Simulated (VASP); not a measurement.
# Sb (Fm-3m) in VASP: notebook

Runs on Sb. Level: PBE. Tasks: single point, relaxation of cell and atoms.

All numbers are computed with VASP 6.6.1; they aren't measurements. Logs are shortened: lines on timing, memory, paths and dates and some standing lists are left out, and cuts for length are marked.

**1. The cell of the first run**

It takes space group Fm-3m (No. 225, cubic). Conventional cell: a = 4.445 Å, b = 4.445 Å, c = 4.445 Å, α = 90.00°, β = 90.00°, γ = 90.00°. Within 4.1 Å of Sb (site symmetry m-3m) lie 12 Sb at 3.14 Å.

This isn't the form of Sb at room conditions, which is rhombohedral.

**2. Single point, PBE**

Input file INCAR:

```
SYSTEM = Sb
PREC = Accurate
ENCUT = 500
EDIFF = 1E-6
ISMEAR = -1
SIGMA = 0.08
LREAL = .FALSE.
LASPH = .TRUE.
NELM = 120
ALGO = Normal
ISIF = 2
LWAVE = .FALSE.
LCHARG = .FALSE.
GGA = PE
NBANDS = 8
GGA_COMPAT = .FALSE.
```

Input file KPOINTS:

```
regular mesh
0
G
  15 15 15
  0 0 0
```

Input file POSCAR:

```
Sb
1.0
    0.0000000000      2.2227421566      2.2227421566
    2.2227421566      0.0000000000      2.2227421566
    2.2227421566      2.2227421566      0.0000000000
Sb
1
Direct
    0.0000000000      0.0000000000      0.0000000000
```

Potentials or basis: VASP PAW PBE potentials, release 64 (Sb).

Launch:

```console
$ cat potpaw_PBE.64/Sb/POTCAR > POTCAR
$ mpirun -np 1 vasp_std > vasp.out
```

OUTCAR:

```text
SYSTEM = Sb
   PREC = Accurate
   ENCUT = 500
   EDIFF = 1E-6
   ISMEAR = -1
   LREAL = .FALSE.
   LASPH = .TRUE.
   NELM = 120
   ISIF = 2
   GGA = PE

 ion  position               nearest neighbor table
   1  0.000  0.000  0.000-

  LATTYP: Found a face centered cubic cell.
 ALAT       =     4.4454843132

  Lattice vectors:

 A1 = (   0.0000000000,   2.2227421566,   2.2227421566)
 A2 = (   2.2227421566,   0.0000000000,   2.2227421566)
 A3 = (   2.2227421566,   2.2227421566,   0.0000000000)

Analysis of symmetry for initial positions (statically):
=====================================================================
 Subroutine PRICEL returns:
 Original cell was already a primitive cell.

 Routine SETGRP: Setting up the symmetry group for a
 face centered cubic supercell.

 Subroutine GETGRP returns: Found 48 space group operations
 (whereof 48 operations were pure point group operations)
 out of a pool of 48 trial point group operations.

The static configuration has the point symmetry O_h .

Analysis of symmetry for dynamics (positions and initial velocities):
=====================================================================
 Subroutine PRICEL returns:
 Original cell was already a primitive cell.

 Routine SETGRP: Setting up the symmetry group for a
 face centered cubic supercell.

 Subroutine GETGRP returns: Found 48 space group operations
 (whereof 48 operations were pure point group operations)
 out of a pool of 48 trial point group operations.

The dynamic configuration has the point symmetry O_h .

 Subroutine INISYM returns: Found 48 space group operations
 (whereof 48 operations are pure point group operations),
 and found     1 'primitive' translations

----------------------------------------------------------------------------------------

                                     Primitive cell

  volume of cell :      21.9633

  direct lattice vectors                    reciprocal lattice vectors
     0.000000000  2.222742157  2.222742157    -0.224947369  0.224947369  0.224947369
     2.222742157  0.000000000  2.222742157     0.224947369 -0.224947369  0.224947369
     2.222742157  2.222742157  0.000000000     0.224947369  0.224947369 -0.224947369

  length of vectors
     3.143432104  3.143432104  3.143432104     0.389620272  0.389620272  0.389620272

  position of ions in fractional coordinates (direct lattice)
     0.000000000  0.000000000  0.000000000

  ion indices of the primitive-cell ions
   primitive index   ion index
                 1           1

----------------------------------------------------------------------------------------

 KPOINTS: regular mesh

Automatic generation of k-mesh.
 Grid dimensions read from file:
 generate k-points for:   15   15   15

 Generating k-lattice:

  Cartesian coordinates                     Fractional coordinates (reciprocal lattice)
    -0.014996491  0.014996491  0.014996491     0.066666667  0.000000000  0.000000000
     0.014996491 -0.014996491  0.014996491     0.000000000  0.066666667  0.000000000
     0.014996491  0.014996491 -0.014996491     0.000000000  0.000000000  0.066666667

  Length of vectors
     0.025974685  0.025974685  0.025974685

  Shift w.r.t. Gamma in fractional coordinates (k-lattice)
     0.000000000  0.000000000  0.000000000

 Subroutine IBZKPT returns following result:
 ===========================================

 Found    120 irreducible k-points:

 Following reciprocal coordinates:
            Coordinates               Weight
  0.000000  0.000000  0.000000      1.000000
  0.066667  0.000000  0.000000      8.000000
  0.133333  0.000000  0.000000      8.000000
  0.200000  0.000000  0.000000      8.000000
  0.266667  0.000000  0.000000      8.000000
  0.333333  0.000000  0.000000      8.000000
[... 16 lines left out ...]
  0.133333  0.133333  0.000000      6.000000
  0.200000  0.133333  0.000000     24.000000
 [... further k-points ...]
   k-points           NKPTS =    120   k-points in BZ     NKDIM =    120   number of bands    NBANDS=      8
   number of dos      NEDOS =    301   number of ions     NIONS =      1
   total plane-waves  NPLWV =  13824
   dimension x,y,z NGX =    24 NGY =   24 NGZ =   24
   dimension x,y,z NGXF=    48 NGYF=   48 NGZF=   48
   ions per type =               1
   NGX,Y,Z   is equivalent  to a cutoff of  12.69, 12.69, 12.69 a.u.
   NGXF,Y,Z  is equivalent  to a cutoff of  25.39, 25.39, 25.39 a.u.
 SYSTEM =  Sb
   PREC   = accura    normal or accurate (medium, high low for compatibility)
   ISTART =      0    job   : 0-new  1-cont  2-samecut
   ICHARG =      2    charge: 1-file 2-atom 10-const
   ISPIN  =      1    spin polarized calculation?
   LNONCOLLINEAR =      F non collinear calculations
   LSORBIT =      F    spin-orbit coupling
   LASPH  =      T    aspherical Exc in radial PAW
   ENCUT  =  500.0 eV  36.75 Ry    6.06 a.u.   5.73  5.73  5.73*2*pi/ulx,y,z
   NELM   =    120;   NELMIN=  2; NELMDL= -5     # of ELM steps
   EDIFF  = 0.1E-05   stopping-criterion for ELM
   LREAL  =      F    real-space projection
   EDIFFG = 0.1E-04   stopping-criterion for IOM
   NSW    =      0    number of steps for IOM
   IBRION =     -1    ionic relax: 0-MD 1-quasi-New 2-CG
   NFREE  =      0    steps in history (QN), initial steepest desc. (CG)
   ISIF   =      2    stress and relaxation
   ISYM   =      2    0-nonsym 1-usesym 2-fastsym
   POTIM  = 0.5000    time-step for ionic-motion
   TEBEG  =    0.0;   TEEND  =   0.0 temperature during run
   PSTRESS=    0.0 pullay stress
   NELECT =       5.0000    total number of electrons
   NUPDOWN=      -1.0000    fix difference up-down
   EMIN   =  10.00;   EMAX   =-10.00  energy-range for DOS
   EFERMI =   0.00;   METHOD = LEGACY
   ISMEAR =    -1;   SIGMA  =   0.08  broadening in eV -4-tet -1-fermi 0-gaus
   EFERMI_NEDOS =   21; number of points for ismear=-14 and -15
   IALGO  =     38    algorithm
   IMIX   =      4    mixing-type and parameters
     AMIX     =   0.40;   BMIX     =  1.00
     AMIX_MAG =   1.60;   BMIX_MAG =  1.00
  volume/ion in A,a.u.               =      21.96       148.22
  Fermi-wavevector in a.u.,A,eV,Ry     =   0.999614  1.888997 13.595330  0.999229
  Thomas-Fermi vector in A             =   2.131916
   LORBIT       =      0    0 simple, 1 ext, 2 COOP (PROOUT), +10 PAW based schemes
   GGA     = PE    functional components
   LHFCALC =     F    Hartree Fock is set to
   AEXX    =    0.0000 exact exchange contribution
   IVDW    =     0    specifies the selected vdW correction
   LEPSILON=     F    determine dielectric tensor
   LRPA    =     F    only Hartree local field effects (RPA)
 non-spin polarized calculation
  energy-cutoff  :      500.00
  volume of cell :       21.96
 maximum number of plane-waves:       568
   NGX = 11   NGY = 11   NGZ = 11

 number of electron       5.0000000 magnetization

 Free energy of the ion-electron system (eV)
  ---------------------------------------------------
  ext. energy  EPLUGINS =         0.00000000
  ---------------------------------------------------
  free energy    TOTEN  =        -3.52810327 eV

  energy without entropy =       -3.51630831  energy(sigma->0) =       -3.52220579

 E-fermi :  11.5063     XC(G=0): -11.1498

 val. band max:       11.4688374478   @ k =  -0.2667   0.4000   0.1333
 cond. band min:      11.5150239221   @ k =   0.4000   0.2667   0.1333
 fundamental gap:      0.0461864743
 Fermi energy:        11.5062682574

 k-point     1 :       0.0000    0.0000    0.0000
  band No.  band energies     occupation
      1      -3.2713      2.00000
      2      18.4034      0.00000
      3      18.4034      0.00000
      4      18.4034      0.00000
      5      21.5832      0.00000
      6      22.1054      0.00000
      7      22.1054      0.00000
      8      22.1054      0.00000

 k-point     2 :       0.0667    0.0000    0.0000
  band No.  band energies     occupation
      1      -3.1652      2.00000
      2      17.2147      0.00000
      3      18.2166      0.00000
      4      18.2166      0.00000
      5      20.9196      0.00000
      6      22.3873      0.00000
      7      22.3873      0.00000
      8      23.6568      0.00000

 k-point     3 :       0.1333    0.0000    0.0000
  band No.  band energies     occupation
      1      -2.8473      2.00000
      2      14.9135      0.00000
      3      17.7894      0.00000
      4      17.7894      0.00000
      5      20.6269      0.00000
      6      23.0228      0.00000
      7      23.0228      0.00000
      8      24.9007      0.00000

 k-point     4 :       0.2000    0.0000    0.0000
  band No.  band energies     occupation
      1      -2.3182      2.00000
      2      12.4651      0.00001
      3      17.3087      0.00000
      4      17.3087      0.00000
      5      20.4647      0.00000
      6      23.1382      0.00000
      7      23.1382      0.00000
      8      24.4971      0.00000

 k-point     5 :       0.2667    0.0000    0.0000
  band No.  band energies     occupation
      1      -1.5810      2.00000
      2      10.1022      2.00000
      3      16.8723      0.00000
      4      16.8723      0.00000
      5      20.3930      0.00000
      6      22.4548      0.00000
      7      22.4548      0.00000
      8      23.4702      0.00000
[... 177 lines left out ...]
 k-point    22 :      -0.0667    0.0667    0.0000
  band No.  band energies     occupation
      1      -2.9886      2.00000
      2      16.3369      0.00000
      3      16.8007      0.00000
      4      18.4978      0.00000
      5      20.8556      0.00000
      6      22.2713      0.00000
      7      23.1756      0.00000
      8      24.7209      0.00000

 k-point    23 :       0.1333    0.1333    0.0000
  band No.  band energies     occupation
      1      -2.7058      2.00000
      2      16.2772      0.00000
      3      16.2772      0.00000
      4      16.6388      0.00000
      5      19.0844      0.00000
      6      21.9437      0.00000
      7      24.6288      0.00000
      8      24.6288      0.00000

 k-point    24 :       0.2000    0.1333    0.0000
  band No.  band energies     occupation
      1      -2.3173      2.00000
      2      14.2631      0.00000
      3      15.6371      0.00000
      4      16.5098      0.00000
      5      19.1089      0.00000
      6      20.8860      0.00000
      7      24.7660      0.00000
      8      25.4059      0.00000

 [... further k-points ...]

------------------------ aborting loop because EDIFF is reached ----------------------------------------

  FORCE on cell =-STRESS in cart. coord.  units (eV):
  Direction    XX          YY          ZZ          XY          YZ          ZX
  --------------------------------------------------------------------------------------
  -------------------------------------------------------------------------------------
  Total        3.0114178      3.0114178      3.0114178     -0.0000000     -0.0000000      0.0000000
  in kB      219.6768754    219.6768754    219.6768754     -0.0000000     -0.0000000      0.0000000
  external PRESSURE =     219.6768754 kB  Pullay stress =       0.0000000 kB

 VOLUME and BASIS-vectors are now :
 -----------------------------------------------------------------------------
  energy-cutoff  :      500.00
  volume of cell :       21.96
      direct lattice vectors                 reciprocal lattice vectors
     0.000000000  2.222742157  2.222742157    -0.224947369  0.224947369  0.224947369
     2.222742157  0.000000000  2.222742157     0.224947369 -0.224947369  0.224947369
     2.222742157  2.222742157  0.000000000     0.224947369  0.224947369 -0.224947369

 POSITION                                       TOTAL-FORCE (eV/Angst)
 -----------------------------------------------------------------------------------
      0.00000      0.00000      0.00000         0.000000      0.000000      0.000000
 -----------------------------------------------------------------------------------
    total drift:                                0.000000      0.000000     -0.000000

  FREE ENERGIE OF THE ION-ELECTRON SYSTEM (eV)
  ---------------------------------------------------
  free  energy   TOTEN  =        -3.5281032720 eV

  energy  without entropy=       -3.5163083121  energy(sigma->0) =       -3.52220579
```

Wall time 9.7 s (1 thread of Intel Xeon 8481C, shared host); peak memory 0.15 GiB.

Results:

| Item | Value |
| --- | --- |
| Free energy | -3.5281 eV |
| Pressure | 22.0 GPa |
| Band gap on the k mesh | zero (an odd number of electrons rules out a gap without spin polarisation) |

Caveat: the cell stands under pressure; spin-orbit coupling is left out, which moves the levels of the heavy elements; an odd number of electrons without spin polarisation forces a metal; a magnetic or distorted state may lie lower.

**3. Single point, PBE (21.98 Å³/atom)**

Input file INCAR:

```
PREC     = Accurate       # precision mode
ENCUT    = 500            # plane-wave cutoff, eV
EDIFF    = 1E-6           # SCF threshold, eV
ISMEAR   = -1             # smearing method
SIGMA    = 0.08           # smearing width, eV
LREAL    = False          # projectors in reciprocal space
LASPH    = True           # aspherical terms in the spheres
NELM     = 120            # most SCF steps
ALGO     = Normal         # electronic algorithm
ISIF     = 2              # what is computed and relaxed
LWAVE    = False          # write WAVECAR
LCHARG   = True           # write CHGCAR
GGA      = PE             # functional
LELF     = True           # ELF
LVHAR    = True         
NBANDS   = 8              # bands
GGA_COMPAT= False
```

Input file KPOINTS:

```
regular mesh
0
Gamma
  15 15 15
```

Input file POSCAR:

```
Sb
1.0
    0.0000000000      2.2232298218      2.2232298218
    2.2232298218      0.0000000000      2.2232298218
    2.2232298218      2.2232298218      0.0000000000
Sb
1
Direct
    0.0000000000      0.0000000000      0.0000000000
```

Potentials or basis: VASP PAW PBE potentials, release 64 (Sb).

Launch:

```console
$ cat potpaw_PBE.64/Sb/POTCAR > POTCAR
$ mpirun -np 1 vasp_std > vasp.out
```

Wall time 9.8 s (1 thread of Intel Xeon 8481C, shared host); peak memory 0.14 GiB.

Results (log left out):

```
Free energy            : -3.5301 eV
Pressure               : 21.9 GPa
Band gap on the k mesh : zero (an odd number of electrons rules out a gap without spin polarisation)
```

Levels at points of the mesh, in eV from the Fermi level:
```
           k point  band 1  band 2  band 3  band 4  band 5  band 6
(0.00, 0.00, 0.00)  -14.77    6.89    6.89    6.89   10.08   10.60
```

Caveat: the cell stands under pressure; spin-orbit coupling is left out, which moves the levels of the heavy elements; an odd number of electrons without spin polarisation forces a metal; a magnetic or distorted state may lie lower.

**4. Relaxation of cell and atoms, PBE, target pressure 22 GPa, at which the enthalpy is minimised**

Input file INCAR:

```
SYSTEM = Sb
ALGO = Normal
EDIFF = 1E-7
EDIFFG = -0.005
ENCUT = 500
GGA = PE
GGA_COMPAT = .False.
IBRION = 2
ISIF = 3
ISMEAR = -1
LASPH = .True.
LCHARG = .False.
LREAL = .False.
LWAVE = .False.
NELM = 120
NELMIN = 4
NSW = 60
PREC = Accurate
PSTRESS = 220.0
SIGMA = 0.08
```

Input file KPOINTS:

```
k-points
0
Gamma
  15 15 15
  0 0 0
```

POSCAR is that of step 3.

Launch:

```console
$ cat potpaw_PBE.64/Sb/POTCAR > POTCAR
$ mpirun -np 1 vasp_std > vasp.out
```

It took 15 s on 1 thread of Intel Xeon 8481C, shared host; peak memory 0.15 GiB.

Results (log left out):

* Free energy: -3.5272 eV
* Relaxed volume: 21.96 Å³/atom
* Relaxed cell: a = 3.143 Å, b = 3.143 Å, c = 3.143 Å, α = 60.00°, β = 60.00°, γ = 60.00°
* Space group after relaxing (to 0.1 Å): Fm-3m (No. 225)
* Energy change on relaxing (the run minimises the enthalpy): +2.9 meV/atom
* Ionic steps: 3
* Pressure after relaxing: 22.0 GPa
* Band gap on the k mesh: zero (an odd number of electrons rules out a gap without spin polarisation)

The path:
```csv
step,energy change (eV),largest force (eV/Å),pressure (GPa),volume (Å³)
1,0.0000,0.0000,21.87,21.98
2,0.0080,0.0000,22.26,21.92
3,0.0029,0.0000,22.01,21.96
```

Final structure:
```yaml
crystal:
  lattice:
    - [0.00000, 2.22252, 2.22252]
    - [2.22252, 0.00000, 2.22252]
    - [2.22252, 2.22252, 0.00000]
  atoms:
    - { symbol: Sb, position: [0.00000, 0.00000, 0.00000] }
```

Levels at points of the mesh, in eV from the Fermi level:
```
           k point  band 1  band 2  band 3  band 4  band 5  band 6
(0.00, 0.00, 0.00)  -14.78    6.90    6.90    6.90   10.08   10.60
```

Caveat: the cell is relaxed towards a set pressure, so the run minimises the enthalpy, not the energy; spin-orbit coupling is left out, which moves the levels of the heavy elements; an odd number of electrons without spin polarisation forces a metal; a magnetic or distorted state may lie lower.

**5. Relaxation of cell and atoms, PBE, target pressure 22 GPa, at which the enthalpy is minimised**

Input file INCAR:

```
PREC = Accurate
ENCUT = 500
EDIFF = 1E-7
ISMEAR = -1
SIGMA = 0.08
LREAL = F
LASPH = T
NELM = 120
ALGO = Normal
ISIF = 3
LWAVE = F
LCHARG = F
GGA = PE
IBRION = 2
NSW = 32
EDIFFG = -0.005
PSTRESS = 220.0
GGA_COMPAT = F
NELMIN = 4
```

Input file KPOINTS:

```
Automatic mesh
0
Gamma
  15 15 15
```

Input file POSCAR:

```
Sb
1.0
    0.0000000000      2.2227421566      2.2227421566
    2.2227421566      0.0000000000      2.2227421566
    2.2227421566      2.2227421566      0.0000000000
Sb
1
Direct
    0.0000000000      0.0000000000      0.0000000000
```

Launch:

```console
$ cat potpaw_PBE.64/Sb/POTCAR > POTCAR
$ mpirun -np 1 vasp_std > vasp.out
```

Run time: 8.2 s. Hardware: 1 thread of Intel Xeon 8481C, shared host; peak memory 0.14 GiB.

It converged, with:

```yaml
Free_energy: -3.5281 eV
Pressure_after_relaxing: 22.0 GPa
Band_gap_on_the_k_mesh: zero (an odd number of electrons rules out a gap without spin polarisation)
```

Final structure:
```
Sb
1.0
     0.00000    2.22274    2.22274
     2.22274    0.00000    2.22274
     2.22274    2.22274    0.00000
Sb
1
Direct
  0.00000 0.00000 0.00000
```

Levels at points of the mesh, in eV from the Fermi level:
```
           k point  band 1  band 2  band 3  band 4  band 5
(0.00, 0.00, 0.00)  -14.78    6.90    6.90    6.90   10.08
```

Caveat: the cell is relaxed towards a set pressure, so the run minimises the enthalpy, not the energy; spin-orbit coupling is left out, which moves the levels of the heavy elements; an odd number of electrons without spin polarisation forces a metal; a magnetic or distorted state may lie lower.

**6. Single point, PBE**

Input file INCAR:

```
PREC = Accurate ; ENCUT = 500
EDIFF = 1E-6 ; ISMEAR = -1
SIGMA = 0.08 ; LREAL = F
LASPH = T ; NELM = 120
ALGO = Normal ; ISIF = 2
LWAVE = F ; LCHARG = F
GGA = PE ; NBANDS = 8
GGA_COMPAT = F
```

KPOINTS is that of step 5.

POSCAR is that of step 5.

Potentials or basis: VASP PAW PBE potentials, release 64 (Sb).

Launch:

```console
$ cat potpaw_PBE.64/Sb/POTCAR > POTCAR
$ mpirun -np 1 vasp_std > vasp.out
```

Wall time 6.2 s (1 thread of Intel Xeon 8481C, shared host); peak memory 0.15 GiB.

The run converged. Its results:

```
Free energy            : -3.5281 eV
Pressure               : 22.0 GPa
Band gap on the k mesh : zero (an odd number of electrons rules out a gap without spin polarisation)
```

Levels at points of the mesh, in eV from the Fermi level:
| k point | band 1 | band 2 | band 3 | band 4 | band 5 |
| --- | --- | --- | --- | --- | --- |
| (0.00, 0.00, 0.00) | -14.78 | 6.90 | 6.90 | 6.90 | 10.08 |

Caveat: the cell stands under pressure; spin-orbit coupling is left out, which moves the levels of the heavy elements; an odd number of electrons without spin polarisation forces a metal; a magnetic or distorted state may lie lower.

The gap in the log of VASP goes by the Fermi energy; the results here count the filled bands.